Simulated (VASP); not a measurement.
Input of a VASP 6.6.1 run:

INCAR

```
PREC     = Accurate       # precision mode
ENCUT    = 600            # plane-wave cutoff, eV
EDIFF    = 1E-6           # SCF threshold, eV
ISMEAR   = 0              # smearing method
SIGMA    = 0.2            # smearing width, eV
LREAL    = F              # projectors in reciprocal space
LASPH    = T              # aspherical terms in the spheres
NELM     = 100            # most SCF steps
ALGO     = Normal         # electronic algorithm
ISIF     = 3              # what is computed and relaxed
LWAVE    = F              # write WAVECAR
LCHARG   = F              # write CHGCAR
GGA      = PE             # functional
IBRION   = 2              # ionic algorithm
NSW      = 36             # ionic steps
EDIFFG   = -0.08          # ionic threshold
```

Contents of KPOINTS:

```
Automatic mesh
0
Gamma
  4 4 2
```

Contents of POSCAR:

```
Ga2AsSe4
1.0
    4.6048456100      0.0000000000      0.0000000000
   -2.3024228100      3.9879132800      0.0000000000
    0.0000000000      0.0000000000      9.6103140600
Ga As Se
2 1 4
Direct
    0.3333333300      0.6666666700      0.0000000000
    0.6666666700      0.3333333300      0.0000000000
    0.0000000000      0.0000000000      0.5000000000
    0.5000000000      0.0000000000      0.5000000000
    0.0000000000      0.5000000000      0.5000000000
    0.5000000000      0.5000000000      0.5000000000
    0.0000000000      0.0000000000      0.0000000000
```

Potentials or basis: VASP PAW PBE potentials, release 64 (Ga_d, As, Se).

Run with:

```sh
$ cat potpaw_PBE.64/Ga_d/POTCAR potpaw_PBE.64/As/POTCAR potpaw_PBE.64/Se/POTCAR > POTCAR
$ mpirun -np 1 vasp_std > vasp.out
```

(1) Estimate the relaxed volume.

(2) What does it give for the relaxed cell?

(3) Predict the space group after relaxing (to 0.1 Å).

## Answers

(1) 22.94 Å³/atom.

(2) a = 5.689 Å, b = 5.689 Å, c = 5.728 Å, α = 90.00°, β = 90.00°, γ = 120.00°.

(3) P6/mmm (No. 191).

Caveat: the k points lie up to 0.55 Å⁻¹ apart in the final cell, too coarse for converged energies and pressures of a metal; a cell axis changed by over 15 % at a fixed basis, so the end point is rough; an odd number of electrons without spin polarisation forces a metal; a magnetic or distorted state may lie lower.

Cost: the PBE cell relaxation behind this (7 atoms in its input) took 21 min (wall time) on one MPI rank of AMD EPYC 7R13 (Zen 3). The host was shared with other jobs.
